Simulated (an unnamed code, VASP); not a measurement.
## Si2W in VASP and in the unnamed code

Contents of INCAR:

```
SYSTEM = Si2W
PREC = Accurate
ENCUT = 520
EDIFF = 1E-7
ISMEAR = 0
SIGMA = 0.15
LREAL = .FALSE.
LASPH = .TRUE.
NELM = 100
ALGO = Fast
ISIF = 2
LWAVE = .FALSE.
LCHARG = .FALSE.
GGA = PS
NBANDS = 56
```

File KPOINTS:

```
regular mesh
0
G
  15 15 3
  0 0 0
```

Contents of POSCAR:

```
Si2W
1.0
   -3.2024995638      0.0000000000      0.0000000000
    0.0000000000     -3.2024995638      0.0000000000
    0.0000000000      0.0000000000     15.6314650473
Si W
8 4
Direct
    0.5000000000      0.5000000000      0.4172494723
    1.0000000000      1.0000000000      0.1672494723
    0.5000000000      0.5000000000      0.9172494723
    1.0000000000      1.0000000000      0.6672494723
    0.5000000000      0.5000000000      0.5827505277
    1.0000000000      1.0000000000      0.3327505277
    0.5000000000      0.5000000000      0.0827505277
    1.0000000000      1.0000000000      0.8327505277
    0.0000000000      1.0000000000      0.0000000000
    0.5000000000      0.5000000000      0.7500000000
    0.0000000000      0.0000000000      0.5000000000
    0.5000000000      0.5000000000      0.2500000000
```

Input for the unnamed code:

```yaml
crystal:
  lattice:
    - [-3.2024995638, 0.0, 0.0]
    - [0.0, -3.2024995638, 0.0]
    - [0.0, 0.0, 15.6314650473]
  atoms:
    - { symbol: Si, position: [0.5, 0.5, 0.4172494723] }
    - { symbol: Si, position: [1.0, 1.0, 0.1672494723] }
    - { symbol: Si, position: [0.5, 0.5, 0.9172494723] }
    - { symbol: Si, position: [1.0, 1.0, 0.6672494723] }
    - { symbol: Si, position: [0.5, 0.5, 0.5827505277] }
    - { symbol: Si, position: [1.0, 1.0, 0.3327505277] }
    - { symbol: Si, position: [0.5, 0.5, 0.0827505277] }
    - { symbol: Si, position: [1.0, 1.0, 0.8327505277] }
    - { symbol: W, position: [0.0, 1.0, 0.0] }
    - { symbol: W, position: [0.5, 0.5, 0.75] }
    - { symbol: W, position: [0.0, 0.0, 0.5] }
    - { symbol: W, position: [0.5, 0.5, 0.25] }
basis:
  ecutwfc: 420
kpoints:
  mp_grid: { grid: [15, 15, 3] }
hamiltonian:
  xc: pbesol
scf:
  occupations: { method: gaussian, width: 0.15 }
output:
  forces: true
  stress: true
  eigenvalues: true
  write_density: true
  write_potential: true
  elf: true
  volumetric_format: npy
```

Alike in both runs: task single point; functional PBEsol; k mesh 15 × 15 × 3; occupations gaussian, width 0.15 eV; no spin polarisation.

|  | VASP | unnamed code |
| --- | --- | --- |
| version | VASP 6.6.1 | unnamed code |
| potentials or method | VASP PAW PBE potentials, release 64 (Si, W_sv) | scalar-relativistic, plane waves, PAW |
| plane-wave cutoff (eV) | 520 | 420 |
| valence electrons in the cell | 88 | 88 |

|  | VASP | unnamed code | unnamed code less VASP |
| --- | --- | --- | --- |
| gap on the k mesh at the Fermi level (eV) | none | none | - |
| pressure (GPa) | 0.4 | 0.0 | -0.35 |

VASP's potentials were made for PBE, not for PBEsol. A gap of «none» marks a metal or a gap that the smearing closes. The functional is the same, so the differences come from potentials, cutoffs and numerics.

Neither program's run includes spin-orbit coupling.

Run times:

- unnamed code: 24 s of wall time on 2 threads of an Arm Neoverse V2, started by `dft run input.yaml --threads 2 --pin off --max-ram 5120MiB --backend cpu --events-out ev --progress --plain --runs-dir out`.

Each time is that of a single run on a shared host, so it is rough. A run may also have computed things that aren't shown. The unnamed code was a development build. These times show the scale of the cost.
